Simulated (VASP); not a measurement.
# TiTe in VASP: settings compared

The runs below take TiTe through single point, with PBE, LDA+U.

All numbers are computed with VASP 6.6.1; they aren't measurements. Logs are shortened: lines on timing, memory, paths and dates and some standing lists are left out, and cuts for length are marked.

## (1) The cell of the first run

It takes space group Pm-3m (No. 221, cubic). Conventional cell: a = 3.655 Å, b = 3.655 Å, c = 3.655 Å, α = 90.00°, β = 90.00°, γ = 90.00°. Ti (site symmetry m-3m) has 8 Te at 3.17 Å and 6 Ti at 3.66 Å within 4.2 Å. Te (site symmetry m-3m) has 8 Ti at 3.17 Å and 6 Te at 3.66 Å within 4.2 Å.

## (2) Single point, PBE

The input, INCAR:

```
PREC = Accurate
ENCUT = 500
EDIFF = 1E-6
ISMEAR = -1
SIGMA = 0.05
LREAL = F
LASPH = T
NELM = 120
ALGO = Normal
ISIF = 2
LWAVE = F
LCHARG = F
GGA = PE
NBANDS = 16
GGA_COMPAT = F
```

The input, KPOINTS:

```
Automatic mesh
0
Gamma
  7 7 7
```

The input, POSCAR:

```
TiTe
1.0
    3.6551407951      0.0000000000      0.0000000000
    0.0000000000      3.6551407951      0.0000000000
    0.0000000000      0.0000000000      3.6551407951
Ti Te
1 1
Direct
    0.0000000000      0.0000000000      0.0000000000
    0.5000000000      0.5000000000      0.5000000000
```

Potentials or basis: VASP PAW PBE potentials, release 64 (Ti_sv, Te).

Command:

```console
$ cat potpaw_PBE.64/Ti_sv/POTCAR potpaw_PBE.64/Te/POTCAR > POTCAR
$ mpirun -np 1 vasp_std > vasp.out
```

OUTCAR:

```text
PREC = Accurate
   ENCUT = 500
   EDIFF = 1E-6
   ISMEAR = -1
   LREAL = F
   LASPH = T
   NELM = 120
   ISIF = 2
   GGA = PE

 ion  position               nearest neighbor table
   1  0.000  0.000  0.000-   2 3.17   2 3.17   2 3.17   2 3.17   2 3.17   2 3.17   2 3.17   2 3.17

   2  0.500  0.500  0.500-   1 3.17   1 3.17   1 3.17   1 3.17   1 3.17   1 3.17   1 3.17   1 3.17

  LATTYP: Found a simple cubic cell.
 ALAT       =     3.6551407951

  Lattice vectors:

 A1 = (   3.6551407951,   0.0000000000,   0.0000000000)
 A2 = (   0.0000000000,   3.6551407951,   0.0000000000)
 A3 = (   0.0000000000,   0.0000000000,   3.6551407951)

Analysis of symmetry for initial positions (statically):
=====================================================================
 Subroutine PRICEL returns:
 Original cell was already a primitive cell.

 Routine SETGRP: Setting up the symmetry group for a
 simple cubic supercell.

 Subroutine GETGRP returns: Found 48 space group operations
 (whereof 48 operations were pure point group operations)
 out of a pool of 48 trial point group operations.

The static configuration has the point symmetry O_h .

Analysis of symmetry for dynamics (positions and initial velocities):
=====================================================================
 Subroutine PRICEL returns:
 Original cell was already a primitive cell.

 Routine SETGRP: Setting up the symmetry group for a
 simple cubic supercell.

 Subroutine GETGRP returns: Found 48 space group operations
 (whereof 48 operations were pure point group operations)
 out of a pool of 48 trial point group operations.

The dynamic configuration has the point symmetry O_h .

 Subroutine INISYM returns: Found 48 space group operations
 (whereof 48 operations are pure point group operations),
 and found     1 'primitive' translations

----------------------------------------------------------------------------------------

                                     Primitive cell

  volume of cell :      48.8329

  direct lattice vectors                    reciprocal lattice vectors
     3.655140795  0.000000000  0.000000000     0.273587272  0.000000000  0.000000000
     0.000000000  3.655140795  0.000000000     0.000000000  0.273587272  0.000000000
     0.000000000  0.000000000  3.655140795     0.000000000  0.000000000  0.273587272

  length of vectors
     3.655140795  3.655140795  3.655140795     0.273587272  0.273587272  0.273587272

  position of ions in fractional coordinates (direct lattice)
     0.000000000  0.000000000  0.000000000
     0.500000000  0.500000000  0.500000000

  ion indices of the primitive-cell ions
   primitive index   ion index
                 1           1
                 2           2

----------------------------------------------------------------------------------------

 KPOINTS: Automatic mesh

Automatic generation of k-mesh.
 Grid dimensions read from file:
 generate k-points for:    7    7    7

 Generating k-lattice:

  Cartesian coordinates                     Fractional coordinates (reciprocal lattice)
     0.039083896  0.000000000  0.000000000     0.142857143  0.000000000  0.000000000
     0.000000000  0.039083896  0.000000000     0.000000000  0.142857143  0.000000000
     0.000000000  0.000000000  0.039083896     0.000000000  0.000000000  0.142857143

  Length of vectors
     0.039083896  0.039083896  0.039083896

  Shift w.r.t. Gamma in fractional coordinates (k-lattice)
     0.000000000  0.000000000  0.000000000

 Subroutine IBZKPT returns following result:
 ===========================================

 Found     20 irreducible k-points:

 Following reciprocal coordinates:
            Coordinates               Weight
  0.000000  0.000000  0.000000      1.000000
  0.142857  0.000000  0.000000      6.000000
  0.285714  0.000000  0.000000      6.000000
  0.428571  0.000000  0.000000      6.000000
  0.142857  0.142857  0.000000     12.000000
  0.285714  0.142857  0.000000     24.000000
[... 12 lines left out ...]
  0.428571  0.428571  0.285714     24.000000
  0.428571  0.428571  0.428571      8.000000
   k-points           NKPTS =     20   k-points in BZ     NKDIM =     20   number of bands    NBANDS=     16
   number of dos      NEDOS =    301   number of ions     NIONS =      2
   total plane-waves  NPLWV =  21952
   dimension x,y,z NGX =    28 NGY =   28 NGZ =   28
   dimension x,y,z NGXF=    56 NGYF=   56 NGZF=   56
   ions per type =               1   1
   NGX,Y,Z   is equivalent  to a cutoff of  12.74, 12.74, 12.74 a.u.
   NGXF,Y,Z  is equivalent  to a cutoff of  25.47, 25.47, 25.47 a.u.
 SYSTEM =  unknown system
   PREC   = accura    normal or accurate (medium, high low for compatibility)
   ISTART =      0    job   : 0-new  1-cont  2-samecut
   ICHARG =      2    charge: 1-file 2-atom 10-const
   ISPIN  =      1    spin polarized calculation?
   LNONCOLLINEAR =      F non collinear calculations
   LSORBIT =      F    spin-orbit coupling
   LASPH  =      T    aspherical Exc in radial PAW
   ENCUT  =  500.0 eV  36.75 Ry    6.06 a.u.   6.66  6.66  6.66*2*pi/ulx,y,z
   NELM   =    120;   NELMIN=  2; NELMDL= -5     # of ELM steps
   EDIFF  = 0.1E-05   stopping-criterion for ELM
   LREAL  =      F    real-space projection
   EDIFFG = 0.1E-04   stopping-criterion for IOM
   NSW    =      0    number of steps for IOM
   IBRION =     -1    ionic relax: 0-MD 1-quasi-New 2-CG
   NFREE  =      0    steps in history (QN), initial steepest desc. (CG)
   ISIF   =      2    stress and relaxation
   ISYM   =      2    0-nonsym 1-usesym 2-fastsym
   POTIM  = 0.5000    time-step for ionic-motion
   TEBEG  =    0.0;   TEEND  =   0.0 temperature during run
   PSTRESS=    0.0 pullay stress
   NELECT =      18.0000    total number of electrons
   NUPDOWN=      -1.0000    fix difference up-down
   EMIN   =  10.00;   EMAX   =-10.00  energy-range for DOS
   EFERMI =   0.00;   METHOD = LEGACY
   ISMEAR =    -1;   SIGMA  =   0.05  broadening in eV -4-tet -1-fermi 0-gaus
   EFERMI_NEDOS =   21; number of points for ismear=-14 and -15
   IALGO  =     38    algorithm
   IMIX   =      4    mixing-type and parameters
     AMIX     =   0.40;   BMIX     =  1.00
     AMIX_MAG =   1.60;   BMIX_MAG =  1.00
  volume/ion in A,a.u.               =      24.42       164.77
  Fermi-wavevector in a.u.,A,eV,Ry     =   1.173802  2.218164 18.746262  1.377811
  Thomas-Fermi vector in A             =   2.310209
   LORBIT       =      0    0 simple, 1 ext, 2 COOP (PROOUT), +10 PAW based schemes
   GGA     = PE    functional components
   LHFCALC =     F    Hartree Fock is set to
   AEXX    =    0.0000 exact exchange contribution
   IVDW    =     0    specifies the selected vdW correction
   LEPSILON=     F    determine dielectric tensor
   LRPA    =     F    only Hartree local field effects (RPA)
 non-spin polarized calculation
  energy-cutoff  :      500.00
  volume of cell :       48.83
 maximum number of plane-waves:      1262
 NGX is ok and might be reduce to    28
   NGX = 13   NGY = 13   NGZ = 13

 number of electron      17.9999993 magnetization

 Free energy of the ion-electron system (eV)
  ---------------------------------------------------
  ext. energy  EPLUGINS =         0.00000000
  ---------------------------------------------------
  free energy    TOTEN  =       -11.46481692 eV

  energy without entropy =      -11.44872647  energy(sigma->0) =      -11.45677170

 E-fermi :   7.9351     XC(G=0): -10.3432

 val. band max:        7.9223611718   @ k =   0.4286   0.2857   0.2857
 cond. band min:       7.9366376454   @ k =   0.4286   0.2857   0.2857
 fundamental gap:      0.0142764736
 Fermi energy:         7.9350757151

 k-point     1 :       0.0000    0.0000    0.0000
  band No.  band energies     occupation
      1     -49.7445      2.00000
      2     -25.9761      2.00000
      3     -25.9761      2.00000
      4     -25.9761      2.00000
      5      -4.9486      2.00000
      6       6.8313      2.00000
[... 8 lines left out ...]
     15      14.2059      0.00000
     16      14.2059      0.00000

 k-point     2 :       0.1429    0.0000    0.0000
  band No.  band energies     occupation
      1     -49.7442      2.00000
      2     -25.9827      2.00000
      3     -25.9755      2.00000
      4     -25.9755      2.00000
      5      -4.7877      2.00000
      6       5.0317      2.00000
[... 8 lines left out ...]
     15      14.0488      0.00000
     16      14.9311      0.00000

 k-point     3 :       0.2857    0.0000    0.0000
  band No.  band energies     occupation
      1     -49.7433      2.00000
      2     -25.9974      2.00000
      3     -25.9741      2.00000
      4     -25.9741      2.00000
      5      -4.3684      2.00000
      6       3.0849      2.00000
[... 8 lines left out ...]
     15      13.6560      0.00000
     16      15.9977      0.00000

 k-point     4 :       0.4286    0.0000    0.0000
  band No.  band energies     occupation
      1     -49.7426      2.00000
      2     -26.0092      2.00000
      3     -25.9730      2.00000
      4     -25.9730      2.00000
      5      -3.9419      2.00000
      6       1.8344      2.00000
[... 8 lines left out ...]
     15      13.3026      0.00000
     16      14.7020      0.00000
[... 248 lines left out ...]
 k-point    18 :       0.4286    0.2857    0.2857
  band No.  band energies     occupation
      1     -49.7402      2.00000
      2     -26.0038      2.00000
      3     -25.9917      2.00000
      4     -25.9910      2.00000
      5      -3.0362      2.00000
      6       3.0988      2.00000
[... 8 lines left out ...]
     15      11.9863      0.00000
     16      13.2171      0.00000

 k-point    19 :       0.4286    0.4286    0.2857
  band No.  band energies     occupation
      1     -49.7396      2.00000
      2     -26.0025      2.00000
      3     -26.0023      2.00000
      4     -25.9901      2.00000
      5      -2.6998      2.00000
      6       3.4211      2.00000
[... 8 lines left out ...]
     15      12.1169      0.00000
     16      12.3868      0.00000

 k-point    20 :       0.4286    0.4286    0.4286
  band No.  band energies     occupation
      1     -49.7389      2.00000
      2     -26.0012      2.00000
      3     -26.0009      2.00000
      4     -26.0009      2.00000
      5      -2.3244      2.00000
      6       3.4962      2.00000
[... 8 lines left out ...]
     15      10.8616      0.00000
     16      11.0199      0.00000

------------------------ aborting loop because EDIFF is reached ----------------------------------------

  FORCE on cell =-STRESS in cart. coord.  units (eV):
  Direction    XX          YY          ZZ          XY          YZ          ZX
  --------------------------------------------------------------------------------------
  -------------------------------------------------------------------------------------
  Total       -3.5839956     -3.5839956     -3.5839956      0.0000000     -0.0000000     -0.0000000
  in kB     -117.5887350   -117.5887350   -117.5887350      0.0000000     -0.0000000     -0.0000000
  external PRESSURE =    -117.5887350 kB  Pullay stress =       0.0000000 kB

 VOLUME and BASIS-vectors are now :
 -----------------------------------------------------------------------------
  energy-cutoff  :      500.00
  volume of cell :       48.83
      direct lattice vectors                 reciprocal lattice vectors
     3.655140795  0.000000000  0.000000000     0.273587272  0.000000000  0.000000000
     0.000000000  3.655140795  0.000000000     0.000000000  0.273587272  0.000000000
     0.000000000  0.000000000  3.655140795     0.000000000  0.000000000  0.273587272

 POSITION                                       TOTAL-FORCE (eV/Angst)
 -----------------------------------------------------------------------------------
      0.00000      0.00000      0.00000         0.000000      0.000000      0.000000
      1.82757      1.82757      1.82757         0.000000      0.000000      0.000000
 -----------------------------------------------------------------------------------
    total drift:                               -0.000000      0.000000     -0.000000

  FREE ENERGIE OF THE ION-ELECTRON SYSTEM (eV)
  ---------------------------------------------------
  free  energy   TOTEN  =       -11.4648169158 eV

  energy  without entropy=      -11.4487264744  energy(sigma->0) =      -11.45677170
```

It took 25 s on 1 thread of Intel Xeon 8259CL, shared host; peak memory 0.16 GiB.

Results:

```
Free energy            : -11.4648 eV
Pressure               : -11.8 GPa
Band gap on the k mesh : zero (bands 9 and 10 overlap by 1.72 eV)
```

Caveat: the cell stands under tension; spin-orbit coupling is left out, which moves the levels of the heavy elements.

## (3) Single point, PBE

This run uses another cell than the first one, of 24.90 Å³/atom.

The input, INCAR:

```
ALGO     = Normal         # electronic algorithm
EDIFF    = 1E-6           # SCF threshold, eV
ENCUT    = 500            # plane-wave cutoff, eV
GGA      = PE             # functional
GGA_COMPAT= F            
ISIF     = 2              # what is computed and relaxed
ISMEAR   = -1             # smearing method
LASPH    = T              # aspherical terms in the spheres
LCHARG   = F              # write CHGCAR
LREAL    = F              # projectors in reciprocal space
LWAVE    = F              # write WAVECAR
NBANDS   = 16             # bands
NELM     = 120            # most SCF steps
PREC     = Accurate       # precision mode
SIGMA    = 0.05           # smearing width, eV
```

The input, KPOINTS:

```
k-points
0
Gamma
  7 7 7
```

The input, POSCAR:

```
TiTe
1.0
    3.6788761407      0.0000000000      0.0000000000
    0.0000000000      3.6788761407      0.0000000000
    0.0000000000      0.0000000000      3.6788761407
Ti Te
1 1
Direct
    0.0000000000      0.0000000000      0.0000000000
    0.5000000000      0.5000000000      0.5000000000
```

Potentials or basis: VASP PAW PBE potentials, release 64 (Ti_sv, Te).

Command:

```console
$ cat potpaw_PBE.64/Ti_sv/POTCAR potpaw_PBE.64/Te/POTCAR > POTCAR
$ mpirun -np 1 vasp_std > vasp.out
```

Run time: 23 s. Hardware: 1 thread of Intel Xeon 8259CL, shared host; peak memory 0.16 GiB.

It converged, with:

```yaml
Free_energy: -11.3928 eV
Pressure: -12.4 GPa
Band_gap_on_the_k_mesh: zero (bands 9 and 10 overlap by 1.68 eV)
```

Levels at points of the mesh, in eV from the Fermi level:
```
           k point  band 7  band 8  band 9  band 10  band 11  band 12
(0.00, 0.00, 0.00)   -1.11   -1.11   -1.02    -1.02     0.79     0.79
```

Caveat: the cell stands under tension; spin-orbit coupling is left out, which moves the levels of the heavy elements.

## (4) Single point, PBE

This run uses another cell than the first one, of 25.37 Å³/atom.

The input, INCAR:

```
SYSTEM = TiTe
ALGO = Normal
EDIFF = 1E-6
ENCUT = 500
GGA = PE
GGA_COMPAT = .False.
ISIF = 2
ISMEAR = -1
LASPH = .True.
LCHARG = .True.
LELF = .True.
LREAL = .False.
LVHAR = .True.
LWAVE = .False.
NBANDS = 16
NELM = 120
PREC = Accurate
SIGMA = 0.05
```

The input, KPOINTS:

```
k-points
0
Gamma
  7 7 7
  0 0 0
```

The input, POSCAR:

```
TiTe
1.0
    3.7023091046      0.0000000000      0.0000000000
    0.0000000000      3.7023091046      0.0000000000
    0.0000000000      0.0000000000      3.7023091046
Ti Te
1 1
Direct
    0.0000000000      0.0000000000      0.0000000000
    0.5000000000      0.5000000000      0.5000000000
```

Command:

```console
$ cat potpaw_PBE.64/Ti_sv/POTCAR potpaw_PBE.64/Te/POTCAR > POTCAR
$ mpirun -np 1 vasp_std > vasp.out
```

It took 23 s on 1 thread of Intel Xeon 8259CL, shared host; peak memory 0.16 GiB.

It converged, with:

```
Free energy            : -11.3172 eV
Pressure               : -12.9 GPa
Band gap on the k mesh : zero (bands 9 and 10 overlap by 1.65 eV)
```

Levels at points of the mesh, in eV from the Fermi level:
```
           k point  band 7  band 8  band 9  band 10  band 11  band 12
(0.00, 0.00, 0.00)   -1.12   -1.12   -0.99    -0.99     0.77     0.77
```

Caveat: the cell stands under tension; spin-orbit coupling is left out, which moves the levels of the heavy elements.

(Continued in part 2 of 2.)

The gap in the log of VASP goes by the Fermi energy; the results here count the filled bands.